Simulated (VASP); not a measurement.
Input of a VASP 6.6.1 run:

The input INCAR:

```
PREC = Accurate
ENCUT = 520
EDIFF = 1E-6
ISMEAR = 0
SIGMA = 0.02
LREAL = F
LASPH = T
NELM = 60
ALGO = Normal
ISIF = 2
LWAVE = F
LCHARG = F
GGA = PE
NBANDS = 46
```

The input KPOINTS:

```
regular mesh
0
Gamma
  6 6 4
```

Contents of POSCAR:

```
Al2GaP3
1.0
    6.7305888684      0.0000000000      0.0000000000
   -3.3652944342      5.8288609424      0.0000000000
    0.0000000000      0.0000000000      6.3887223940
Al Ga P
4 2 6
Direct
    0.0000000000      0.0000000000      0.0003875951
    0.6667412681      0.6667412681      0.4996800710
    0.3332587319      0.0000000000      0.4996800710
    0.0000000000      0.3332587319      0.4996800710
    0.3333333333      0.6666666667      0.0009549937
    0.6666666667      0.3333333333      0.0009549937
    0.3333333333      0.6666666667      0.3758421946
    0.0000000000      0.0000000000      0.3744658774
    0.6666666667      0.3333333333      0.3758421946
    0.6670771435      0.6670771435      0.8741706660
    0.3329228565      0.0000000000      0.8741706660
    0.0000000000      0.3329228565      0.8741706660
```

Potentials or basis: VASP PAW PBE potentials, release 64 (Al, Ga_d, P).

Command:

```sh
$ cat potpaw_PBE.64/Al/POTCAR potpaw_PBE.64/Ga_d/POTCAR potpaw_PBE.64/P/POTCAR > POTCAR
$ mpirun -np 1 vasp_std > vasp.out
```

Task: Predict the pressure.

Result: -0.1 GPa.

Task: Predict the largest force.

Result: 0.006 eV/Å.

Task: Estimate the band gap on the k mesh.

Result: 1.71 eV (least direct gap 1.84 eV).

Forces on the atoms (eV/Å):
```
Al   0.000  0.000  0.002
Al   0.000  0.000 -0.001
Al   0.000  0.000 -0.001
Al   0.000  0.000 -0.001
Ga   0.000  0.000  0.000
Ga   0.000  0.000  0.000
P    0.000  0.000  0.005
P    0.000  0.000 -0.001
P    0.000  0.000  0.005
P    0.003  0.004 -0.003
P   -0.005  0.000 -0.003
P    0.003 -0.004 -0.003
```

A k mesh can miss the band edges.

Run time: the PBE single point behind this (12 atoms in its input) took 3.9 min on one MPI rank of AMD EPYC 7R13 (Zen 3). The host was shared, so the time is rough.
